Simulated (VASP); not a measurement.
# YbB2 in VASP: a series of runs

The runs below take YbB2 through single point, with PBE.

Program: VASP 6.6.1. These are calculated values, not measurements. Logs are shortened: lines on timing, memory, paths and dates and some standing lists are left out, and cuts for length are marked.

## (1) The cell of the first run

Symmetry: P6/mmm, No. 191, hexagonal system. The conventional cell has a = 3.296 Å, b = 3.296 Å, c = 3.950 Å, α = 90.00°, β = 90.00°, γ = 120.00°. Yb (site symmetry 6/mmm) has 12 B at 2.74 Å and 6 Yb at 3.30 Å within 3.6 Å. B (site symmetry -6m2) has 3 B at 1.90 Å within 2.5 Å.

## (2) Single point, PBE (12.39 Å³/atom)

The input, INCAR:

```
ALGO = Normal
EDIFF = 1E-6
ENCUT = 520
GGA = PE
ISIF = 2
ISMEAR = 0
LASPH = T
LCHARG = F
LREAL = F
LWAVE = F
NBANDS = 22
NELM = 80
PREC = Accurate
SIGMA = 0.05
```

The input, KPOINTS:

```
k-points
0
Gamma
  12 12 10
```

The input, POSCAR:

```
YbB2
1.0
    3.2964192791      0.0000000000      0.0000000000
   -1.6482096396      2.8547828372      0.0000000000
    0.0000000000      0.0000000000      3.9499689450
Yb B
1 2
Direct
    0.0000000000      0.0000000000      0.0000000000
    0.3333333333      0.6666666667      0.5000000000
    0.6666666667      0.3333333333      0.5000000000
```

Potentials or basis: VASP PAW PBE potentials, release 64 (Yb, B).

Command:

```sh
$ cat potpaw_PBE.64/Yb/POTCAR potpaw_PBE.64/B/POTCAR > POTCAR
$ mpirun -np 1 vasp_std > vasp.out
```

OUTCAR:

```text
EDIFF = 1E-6
   ENCUT = 520
   GGA = PE
   ISIF = 2
   ISMEAR = 0
   LASPH = T
   LREAL = F
   NELM = 80
   PREC = Accurate

 ion  position               nearest neighbor table
   1  0.000  0.000  0.000-   2 2.74   3 2.74   2 2.74   3 2.74   3 2.74   3 2.74   2 2.74   2 2.74
                             3 2.74   3 2.74   2 2.74   2 2.74
   2  0.333  0.667  0.500-   3 1.90   3 1.90   3 1.90   1 2.74   1 2.74   1 2.74   1 2.74   1 2.74
                             1 2.74
   3  0.667  0.333  0.500-   2 1.90   2 1.90   2 1.90   1 2.74   1 2.74   1 2.74   1 2.74   1 2.74
                             1 2.74

  LATTYP: Found a hexagonal cell.
 ALAT       =     3.2964192791
 C/A-ratio  =     1.1982604792

  Lattice vectors:

 A1 = (   3.2964192791,   0.0000000000,   0.0000000000)
 A2 = (  -1.6482096396,   2.8547828372,   0.0000000000)
 A3 = (   0.0000000000,   0.0000000000,   3.9499689450)

Analysis of symmetry for initial positions (statically):
=====================================================================
 Subroutine PRICEL returns:
 Original cell was already a primitive cell.

 Routine SETGRP: Setting up the symmetry group for a
 hexagonal supercell.

 Subroutine GETGRP returns: Found 24 space group operations
 (whereof 24 operations were pure point group operations)
 out of a pool of 24 trial point group operations.

The static configuration has the point symmetry D_6h.

Analysis of symmetry for dynamics (positions and initial velocities):
=====================================================================
 Subroutine PRICEL returns:
 Original cell was already a primitive cell.

 Routine SETGRP: Setting up the symmetry group for a
 hexagonal supercell.

 Subroutine GETGRP returns: Found 24 space group operations
 (whereof 24 operations were pure point group operations)
 out of a pool of 24 trial point group operations.

The dynamic configuration has the point symmetry D_6h.

 Subroutine INISYM returns: Found 24 space group operations
 (whereof 24 operations are pure point group operations),
 and found     1 'primitive' translations

----------------------------------------------------------------------------------------

                                     Primitive cell

  volume of cell :      37.1714

  direct lattice vectors                    reciprocal lattice vectors
     3.296419279  0.000000000  0.000000000     0.303359468  0.175144671  0.000000000
    -1.648209640  2.854782837  0.000000000     0.000000000  0.350289341  0.000000000
     0.000000000  0.000000000  3.949968945     0.000000000  0.000000000  0.253166547

  length of vectors
     3.296419279  3.296419279  3.949968945     0.350289341  0.350289341  0.253166547

  position of ions in fractional coordinates (direct lattice)
     0.000000000  0.000000000  0.000000000
     0.333333333  0.666666667  0.500000000
     0.666666667  0.333333333  0.500000000

  ion indices of the primitive-cell ions
   primitive index   ion index
                 1           1
                 2           2
                 3           3

----------------------------------------------------------------------------------------

 KPOINTS: k-points

Automatic generation of k-mesh.
 Grid dimensions read from file:
 generate k-points for:   12   12   10

 Generating k-lattice:

  Cartesian coordinates                     Fractional coordinates (reciprocal lattice)
     0.025279956  0.014595389  0.000000000     0.083333333  0.000000000  0.000000000
     0.000000000  0.029190778  0.000000000     0.000000000  0.083333333  0.000000000
     0.000000000  0.000000000  0.025316655     0.000000000  0.000000000  0.100000000

  Length of vectors
     0.029190778  0.029190778  0.025316655

  Shift w.r.t. Gamma in fractional coordinates (k-lattice)
     0.000000000  0.000000000  0.000000000

 Subroutine IBZKPT returns following result:
 ===========================================

 Found    114 irreducible k-points:

 Following reciprocal coordinates:
            Coordinates               Weight
  0.000000  0.000000  0.000000      1.000000
  0.083333  0.000000  0.000000      6.000000
  0.166667  0.000000  0.000000      6.000000
  0.250000  0.000000  0.000000      6.000000
  0.333333 -0.000000  0.000000      6.000000
  0.416667 -0.000000  0.000000      6.000000
[... 16 lines left out ...]
  0.250000  0.000000  0.100000     12.000000
  0.333333 -0.000000  0.100000     12.000000
 [... further k-points ...]
   k-points           NKPTS =    114   k-points in BZ     NKDIM =    114   number of bands    NBANDS=     22
   number of dos      NEDOS =    301   number of ions     NIONS =      3
   total plane-waves  NPLWV =  23520
   dimension x,y,z NGX =    28 NGY =   28 NGZ =   30
   dimension x,y,z NGXF=    56 NGYF=   56 NGZF=   60
   ions per type =               1   2
   NGX,Y,Z   is equivalent  to a cutoff of  14.12, 14.12, 12.63 a.u.
   NGXF,Y,Z  is equivalent  to a cutoff of  28.24, 28.24, 25.25 a.u.
 SYSTEM =  unknown system
   PREC   = accura    normal or accurate (medium, high low for compatibility)
   ISTART =      0    job   : 0-new  1-cont  2-samecut
   ICHARG =      2    charge: 1-file 2-atom 10-const
   ISPIN  =      1    spin polarized calculation?
   LNONCOLLINEAR =      F non collinear calculations
   LSORBIT =      F    spin-orbit coupling
   LASPH  =      T    aspherical Exc in radial PAW
   ENCUT  =  520.0 eV  38.22 Ry    6.18 a.u.   6.13  6.13  7.34*2*pi/ulx,y,z
   NELM   =     80;   NELMIN=  2; NELMDL= -5     # of ELM steps
   EDIFF  = 0.1E-05   stopping-criterion for ELM
   LREAL  =      F    real-space projection
   EDIFFG = 0.1E-04   stopping-criterion for IOM
   NSW    =      0    number of steps for IOM
   IBRION =     -1    ionic relax: 0-MD 1-quasi-New 2-CG
   NFREE  =      0    steps in history (QN), initial steepest desc. (CG)
   ISIF   =      2    stress and relaxation
   ISYM   =      2    0-nonsym 1-usesym 2-fastsym
   POTIM  = 0.5000    time-step for ionic-motion
   TEBEG  =    0.0;   TEEND  =   0.0 temperature during run
   PSTRESS=    0.0 pullay stress
   NELECT =      30.0000    total number of electrons
   NUPDOWN=      -1.0000    fix difference up-down
   EMIN   =  10.00;   EMAX   =-10.00  energy-range for DOS
   EFERMI =   0.00;   METHOD = LEGACY
   ISMEAR =     0;   SIGMA  =   0.05  broadening in eV -4-tet -1-fermi 0-gaus
   EFERMI_NEDOS =   21; number of points for ismear=-14 and -15
   IALGO  =     38    algorithm
   IMIX   =      4    mixing-type and parameters
     AMIX     =   0.40;   BMIX     =  1.00
     AMIX_MAG =   1.60;   BMIX_MAG =  1.00
  volume/ion in A,a.u.               =      12.39        83.62
  Fermi-wavevector in a.u.,A,eV,Ry     =   1.524212  2.880344 31.609377  2.323224
  Thomas-Fermi vector in A             =   2.632550
   LORBIT       =      0    0 simple, 1 ext, 2 COOP (PROOUT), +10 PAW based schemes
   GGA     = PE    functional components
   LHFCALC =     F    Hartree Fock is set to
   AEXX    =    0.0000 exact exchange contribution
   IVDW    =     0    specifies the selected vdW correction
   LEPSILON=     F    determine dielectric tensor
   LRPA    =     F    only Hartree local field effects (RPA)
 non-spin polarized calculation
 Gauss-broadening in eV      SIGMA  =   0.05
  energy-cutoff  :      520.00
  volume of cell :       37.17
 maximum number of plane-waves:      1023
 NGX is ok and might be reduce to    28
   NGX = 13   NGY = 13   NGZ = 15

 number of electron      30.0000005 magnetization

 Free energy of the ion-electron system (eV)
  ---------------------------------------------------
  ext. energy  EPLUGINS =         0.00000000
  ---------------------------------------------------
  free energy    TOTEN  =       -18.07152937 eV

  energy without entropy =      -18.06685053  energy(sigma->0) =      -18.06918995

 E-fermi :   3.6340     XC(G=0): -11.8649

 val. band max:        3.6323361470   @ k =   0.5000   0.0000   0.1000
 cond. band min:       3.6351537389   @ k =   0.4167  -0.0000   0.1000
 fundamental gap:      0.0028175919
 Fermi energy:         3.6339626780

 k-point     1 :       0.0000    0.0000    0.0000
  band No.  band energies     occupation
      1     -47.3157      2.00000
      2     -19.5021      2.00000
      3     -19.2259      2.00000
      4     -19.2259      2.00000
      5      -7.1327      2.00000
      6       1.9832      2.00000
[... 14 lines left out ...]
     21      10.1662      0.00000
     22      10.8147      0.00000

 k-point     2 :       0.0833    0.0000    0.0000
  band No.  band energies     occupation
      1     -47.3121      2.00000
      2     -19.4917      2.00000
      3     -19.2853      2.00000
      4     -19.2386      2.00000
      5      -7.0019      2.00000
      6       1.9606      2.00000
[... 14 lines left out ...]
     21      10.6872      0.00000
     22      10.7357      0.00000

 k-point     3 :       0.1667    0.0000    0.0000
  band No.  band energies     occupation
      1     -47.3024      2.00000
      2     -19.4634      2.00000
      3     -19.4438      2.00000
      4     -19.2731      2.00000
      5      -6.6231      2.00000
      6       1.7128      2.00000
[... 14 lines left out ...]
     21      10.3767      0.00000
     22      11.5525      0.00000

 k-point     4 :       0.2500    0.0000    0.0000
  band No.  band energies     occupation
      1     -47.2891      2.00000
      2     -19.6520      2.00000
      3     -19.4244      2.00000
      4     -19.3198      2.00000
      5      -6.0282      2.00000
      6       0.4529      2.00000
[... 14 lines left out ...]
     21      10.2252      0.00000
     22      12.7951      0.00000

 k-point     5 :       0.3333   -0.0000    0.0000
  band No.  band energies     occupation
      1     -47.2757      2.00000
      2     -19.8516      2.00000
      3     -19.3851      2.00000
      4     -19.3660      2.00000
      5      -5.2521      2.00000
      6      -0.8422      2.00000
[... 14 lines left out ...]
     21      11.1090      0.00000
     22      13.9081      0.00000

 k-point     6 :       0.4167   -0.0000    0.0000
  band No.  band energies     occupation
      1     -47.2659      2.00000
      2     -19.9928      2.00000
      3     -19.3995      2.00000
      4     -19.3561      2.00000
      5      -4.3239      2.00000
      6      -2.0931      2.00000
[... 14 lines left out ...]
     21      12.0818      0.00000
     22      14.0539      0.00000

 k-point     7 :       0.5000    0.0000    0.0000
  band No.  band energies     occupation
      1     -47.2623      2.00000
      2     -20.0435      2.00000
      3     -19.4117      2.00000
      4     -19.3454      2.00000
      5      -3.3229      2.00000
      6      -3.2032      2.00000
[... 324 lines left out ...]
      6       1.3465      2.00000
[... 14 lines left out ...]
     21       9.6130      0.00000
     22      11.8157      0.00000

 k-point    21 :       0.0833    0.0000    0.1000
  band No.  band energies     occupation
      1     -47.3119      2.00000
      2     -19.5094      2.00000
      3     -19.2841      2.00000
      4     -19.2376      2.00000
      5      -6.8925      2.00000
      6       1.3900      2.00000
[... 14 lines left out ...]
     21      10.3231      0.00000
     22      11.1709      0.00000

 k-point    22 :       0.1667    0.0000    0.1000
  band No.  band energies     occupation
      1     -47.3021      2.00000
      2     -19.4810      2.00000
      3     -19.4414      2.00000
      4     -19.2720      2.00000
      5      -6.5251      2.00000
      6       1.4238      2.00000
[... 14 lines left out ...]
     21      10.7036      0.00000
     22      11.5866      0.00000

 k-point    23 :       0.2500    0.0000    0.1000
  band No.  band energies     occupation
      1     -47.2888      2.00000
      2     -19.6501      2.00000
      3     -19.4397      2.00000
      4     -19.3186      2.00000
      5      -5.9487      2.00000
      6       0.4139      2.00000
[... 14 lines left out ...]
     21      10.7919      0.00000
     22      12.4768      0.00000

 k-point    24 :       0.3333   -0.0000    0.1000
  band No.  band energies     occupation
      1     -47.2755      2.00000
      2     -19.8491      2.00000
      3     -19.3992      2.00000
      4     -19.3647      2.00000
      5      -5.1973      2.00000
      6      -0.8676      2.00000
[... 14 lines left out ...]
     21      11.2955      0.00000
     22      13.3051      0.00000

 [... further k-points ...]

------------------------ aborting loop because EDIFF is reached ----------------------------------------

  FORCE on cell =-STRESS in cart. coord.  units (eV):
  Direction    XX          YY          ZZ          XY          YZ          ZX
  --------------------------------------------------------------------------------------
  -------------------------------------------------------------------------------------
  Total       -1.9486690     -1.9486690     -1.9418543      0.0000000     -0.0000000     -0.0000000
  in kB      -83.9922955    -83.9922955    -83.6985669      0.0000000     -0.0000000     -0.0000000
  external PRESSURE =     -83.8943860 kB  Pullay stress =       0.0000000 kB

 VOLUME and BASIS-vectors are now :
 -----------------------------------------------------------------------------
  energy-cutoff  :      520.00
  volume of cell :       37.17
      direct lattice vectors                 reciprocal lattice vectors
     3.296419279  0.000000000  0.000000000     0.303359468  0.175144671  0.000000000
    -1.648209640  2.854782837  0.000000000     0.000000000  0.350289341  0.000000000
     0.000000000  0.000000000  3.949968945     0.000000000  0.000000000  0.253166547

 POSITION                                       TOTAL-FORCE (eV/Angst)
 -----------------------------------------------------------------------------------
      0.00000      0.00000      0.00000        -0.000000     -0.000000      0.000000
     -0.00000      1.90319      1.97498        -0.000000      0.000000      0.000000
      1.64821      0.95159      1.97498         0.000000     -0.000000      0.000000
 -----------------------------------------------------------------------------------
    total drift:                               -0.000000      0.000000      0.000000

  FREE ENERGIE OF THE ION-ELECTRON SYSTEM (eV)
  ---------------------------------------------------
  free  energy   TOTEN  =       -18.0715293719 eV

  energy  without entropy=      -18.0668505267  energy(sigma->0) =      -18.06918995
```

Wall time 3.1 min (1 thread of AMD EPYC 9R45 (Zen 5), shared host); peak memory 0.22 GiB.

Results:

```yaml
Free_energy: -18.0715 eV
Pressure: -8.4 GPa
Band_gap_on_the_k_mesh: zero (bands 15 and 16 overlap by 1.16 eV)
```

Levels at points of the mesh, in eV from the Fermi level:
| k point | band 11 | band 12 | band 13 | band 14 | band 15 | band 16 | band 17 | band 18 | band 19 | band 20 |
| --- | --- | --- | --- | --- | --- | --- | --- | --- | --- | --- |
| (0.00, 0.00, 0.00) | -0.32 | -0.32 | -0.29 | -0.25 | -0.25 | 0.02 | 5.94 | 6.15 | 6.15 | 6.53 |
| (0.50, 0.00, 0.00) | -0.39 | -0.32 | -0.28 | -0.22 | 0.05 | 0.24 | 3.35 | 5.69 | 6.23 | 7.13 |
| (0.00, 0.00, 0.50) | -0.29 | -0.25 | -0.25 | 0.93 | 0.93 | 3.64 | 3.64 | 3.74 | 4.04 | 4.04 |
| (0.50, 0.00, 0.50) | -0.43 | -0.37 | -0.32 | -0.26 | -0.23 | -0.13 | 5.14 | 5.94 | 7.90 | 9.09 |

Caveat: the cell stands under tension; spin-orbit coupling is left out, which moves the levels of the heavy elements. Spin polarisation is off, so any magnetic state and its effect on volume and gap are missing.

(Part 1 of 2 ends here.)
